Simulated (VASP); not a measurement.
Crystal: Na3SF.

```
CELL_PARAMETERS angstrom
4.45283 0.00000 0.00000
0.00000 4.45283 0.00000
0.00000 0.00000 4.45283
ATOMIC_POSITIONS crystal
Na 0.50000 0.00000 0.00000
Na 0.00000 0.50000 0.00000
Na 0.00000 0.00000 0.50000
S 0.50000 0.50000 0.50000
F 0.00000 0.00000 0.00000
```

Base run:

- Program: VASP 6.6.1
- Functional: RPBE
- Potentials or basis: VASP PAW PBE potentials, release 64 (Na_pv, S, F)
- Cutoff: 600 eV
- k mesh: 6 × 6 × 6
- Occupations: gaussian, width 0.02 eV
- Spin: no spin polarisation

Its results: band gap on the k mesh 2.58 eV (least direct gap 2.72 eV); pressure 2.1 GPa.

Question: The run is repeated on the same cell with these changes: functional from RPBE to HSE06; cutoff from 600 eV to 520 eV; k mesh from 6 × 6 × 6 to 4 × 4 × 4. What comes out?

Answer: Band gap on the k mesh 3.40 eV (least direct gap 3.56 eV); pressure -1.1 GPa.

Several settings changed at once.

Caveats: the PAW data sets were made with another functional, which shifts forces and pressure a little.

A k mesh can miss the band edges.

Wall times with 5 atoms in the input: RPBE single point, 43 s on one MPI rank of Intel Xeon 8481C; HSE06 single point, 9.3 min on one MPI rank of Intel Xeon (Emerald Rapids). The times give a sense of scale, and aren't a controlled comparison. The hosts were shared with other jobs, which can slow a run.
